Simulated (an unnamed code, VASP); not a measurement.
One calculation of K2S, two programs

```
K S
1.0
     0.00000    3.59528    3.59528
     3.59528    0.00000    3.59528
     3.59528    3.59528    0.00000
K S
2 1
Direct
  0.75000 0.75000 0.75000
  0.25000 0.25000 0.25000
  0.00000 0.00000 0.00000
```

Alike in both runs: functional LDA; k mesh 6 × 6 × 6; occupations gaussian, width 0.02 eV; no spin polarisation.

The unnamed code relaxed the structure, and its values are those at the end. VASP's run is a single point on that final structure, the one shown.

|  | VASP | unnamed code |
| --- | --- | --- |
| version | VASP 6.6.1 | unnamed code |
| potentials or method | VASP PAW LDA potentials, release 64 (K_sv, S) | scalar-relativistic, plane waves, PAW |
| plane-wave cutoff (eV) | 500 | 420 |
| valence electrons in the cell | 24 | 24 |

|  | VASP | unnamed code | unnamed code less VASP |
| --- | --- | --- | --- |
| gap on the k mesh at the Fermi level (eV) | 2.32 | 2.31 | -0.006 |
| least direct gap on the mesh (eV) | 2.62 | 2.62 | -0.006 |
| pressure (GPa) | 0.1 | 0.0 | -0.08 |

The unnamed code warns that its potentials were made for another functional, while VASP's fit it. LDA's correlation is that of Perdew and Zunger in VASP and of Perdew and Wang (1992) in the unnamed code.

How long it took:

|  | unnamed code | VASP |
| --- | --- | --- |
| wall time | 4.9 s | not given |
| run on | 2 threads | 1 core |
| processor | Arm Neoverse V1 | AMD EPYC 7R13 (Zen 3) |
| launch command | `dft run input.yaml --threads 2 --pin off --max-ram 5120MiB --backend cpu --events-out ev --progress --plain --runs-dir out` | `mpirun -np 1 vasp_std > vasp.out` |

Each run was timed once on a shared host, so it is rough. The unnamed code's time covers its whole relaxation, of 5 steps. The unnamed code was a development build.
